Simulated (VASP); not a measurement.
A run of VASP 6.6.1 is set up as follows.

INCAR

```
ALGO = Normal
EDIFF = 1E-6
ENCUT = 700
GGA = PE
GGA_COMPAT = False
ISIF = 2
ISMEAR = 0
ISPIN = 2
LASPH = True
LCHARG = False
LMAXMIX = 4
LORBIT = 11
LREAL = False
LWAVE = False
MAGMOM = 2 2 0 0 0 0
NBANDS = 39
NELM = 200
PREC = Accurate
SIGMA = 0.05
```

Contents of KPOINTS:

```
k-points
0
Gamma
  4 4 6
```

The input POSCAR:

```
CrO2
1.0
    4.4437288630      0.0000000000      0.0000000000
    0.0000000000      4.4437288630      0.0000000000
    0.0000000000      0.0000000000      2.9211410339
Cr O
2 4
Direct
    0.0000000000      0.0000000000      0.0000000000
    0.5000000000      0.5000000000      0.5000000000
    0.3036891529      0.3036891529      0.0000000000
    0.1963108471      0.8036891529      0.5000000000
    0.6963108471      0.6963108471      0.0000000000
    0.8036891529      0.1963108471      0.5000000000
```

Potentials or basis: VASP PAW PBE potentials, release 64 (Cr_sv, O).

The run is started by

```bash
$ cat potpaw_PBE.64/Cr_sv/POTCAR potpaw_PBE.64/O/POTCAR > POTCAR
$ mpirun -np 1 vasp_std > vasp.out
```

(1) What does it give for the site moments?

(2) What does it give for the largest force?

(3) Predict the net moment.

## Answers

(1) Cr +1.95; O -0.08 μB.

(2) 0.004 eV/Å.

(3) 4.00 μB per cell.

Caveat: the run started ferromagnetic, and an antiferromagnetic order may lie lower in energy.

The PBE single point behind this (6 atoms in its input) took 3.8 min of wall time on one MPI rank of AMD EPYC 7R43 (Zen 3). The host was shared with other jobs.
